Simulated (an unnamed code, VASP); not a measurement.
# MoS2 in VASP and in the unnamed code

POSCAR

```
MoS2
1.0
    3.1851326759      0.0000000000      0.0000000000
   -1.5925663379      2.7584058118      0.0000000000
    0.0000000000      0.0000000000     14.6508748437
Mo S
2 4
Direct
    0.3333333333      0.6666666667      0.2500000000
    0.6666666667      0.3333333333      0.7500000000
    0.3333333333      0.6666666667      0.6433467571
    0.6666666667      0.3333333333      0.1433467571
    0.3333333333      0.6666666667      0.8566532429
    0.6666666667      0.3333333333      0.3566532429
```

File INCAR.step1:

```
ALGO = Normal ; EDIFF = 1E-5
ENCUT = 520 ; GGA = PE
ISIF = 2 ; ISMEAR = 0
KPAR = 4 ; LASPH = True
LCHARG = False ; LREAL = False
LWAVE = True ; NBANDS = 35
NELM = 80 ; PREC = Accurate
SIGMA = 0.02
```

INCAR.step2

```
ALGO = Normal ; EDIFF = 1E-6
ENCUT = 520 ; GGA = PE
HFSCREEN = 0.2079 ; ISIF = 2
ISMEAR = 0 ; ISTART = 1
KPAR = 4 ; LASPH = True
LCHARG = False ; LHFCALC = True
LREAL = False ; LWAVE = False
NBANDS = 35 ; NELM = 80
PREC = Accurate ; PRECFOCK = Fast
SIGMA = 0.02
```

KPOINTS

```
k-points
0
Gamma
  6 6 2
```

Input for the unnamed code:

```yaml
crystal:
  lattice:
    - [3.1851326759, 0.0, 0.0]
    - [-1.5925663379, 2.7584058118, 0.0]
    - [0.0, 0.0, 14.6508748437]
  atoms:
    - { symbol: Mo, position: [0.3333333333, 0.6666666667, 0.25] }
    - { symbol: Mo, position: [0.6666666667, 0.3333333333, 0.75] }
    - { symbol: S, position: [0.3333333333, 0.6666666667, 0.6433467571] }
    - { symbol: S, position: [0.6666666667, 0.3333333333, 0.1433467571] }
    - { symbol: S, position: [0.3333333333, 0.6666666667, 0.8566532429] }
    - { symbol: S, position: [0.6666666667, 0.3333333333, 0.3566532429] }
basis:
  ecutwfc: 420
kpoints:
  mp_grid: { grid: [6, 6, 2] }
  band_path:
    path:
      - [[0.0, 0.0, 0.0], [0.5, 0.0, 0.0], [0.33333333, 0.33333333, 0.0], [0.0, 0.0, 0.0], [0.0, 0.0, 0.5], [0.5, 0.0, 0.5], [0.33333333, 0.33333333, 0.5], [0.0, 0.0, 0.5]]
      - [[0.5, 0.0, 0.5], [0.5, 0.0, 0.0]]
      - [[0.33333333, 0.33333333, 0.5], [0.33333333, 0.33333333, 0.0]]
    npoints: 4
hamiltonian:
  xc: hse06
scf:
  occupations: { method: gaussian, width: 0.02 }
output:
  forces: true
  stress: true
  eigenvalues: true
  populations: true
  dos: { projected: true, de: 0.02 }
  bader: false
  write_density: true
  write_potential: true
  elf: true
  volumetric_format: npy
```

Alike in both runs: task single point; functional HSE06; k mesh 6 × 6 × 2; occupations gaussian, width 0.02 eV; no spin polarisation.

|  | VASP | unnamed code |
| --- | --- | --- |
| version | VASP 6.6.1 | unnamed code |
| potentials or method | VASP PAW PBE potentials, release 64 (Mo_sv, S) | scalar-relativistic, plane waves, PAW |
| plane-wave cutoff (eV) | 520 | 420 |
| valence electrons in the cell | 52 | 52 |

VASP gave:

- gap on the k mesh at the Fermi level (eV): 1.95
- least direct gap on the mesh (eV): 2.12
- pressure (GPa): -4.2
- traceless stress, the component that is largest in VASP (GPa): -0.14
- rms of the force components (eV/Å): 0.259

Task: Estimate the unnamed code's values.

Result: gap on the k mesh at the Fermi level (eV): 1.94; least direct gap on the mesh (eV): 2.12; pressure (GPa): -4.0; traceless stress, the component that is largest in VASP (GPa): -0.06; rms of the force components (eV/Å): 0.246.

Atom by atom the forces differ by 0.013 eV/Å (rms over components). The unnamed code's warnings: stress exchange threshold loose, stress scf threshold loose.

Run times:

- unnamed code: 16 min of wall time on 1 thread of an Intel Xeon at 2.7 GHz, started by `dft run input.yaml --threads 1 --pin off --max-ram 2560MiB --backend cpu --events-out ev --progress --plain --runs-dir out`.

Each run was timed once on a host shared with other jobs, which can slow it. A time includes anything else that the run computed. The unnamed code was a development build.
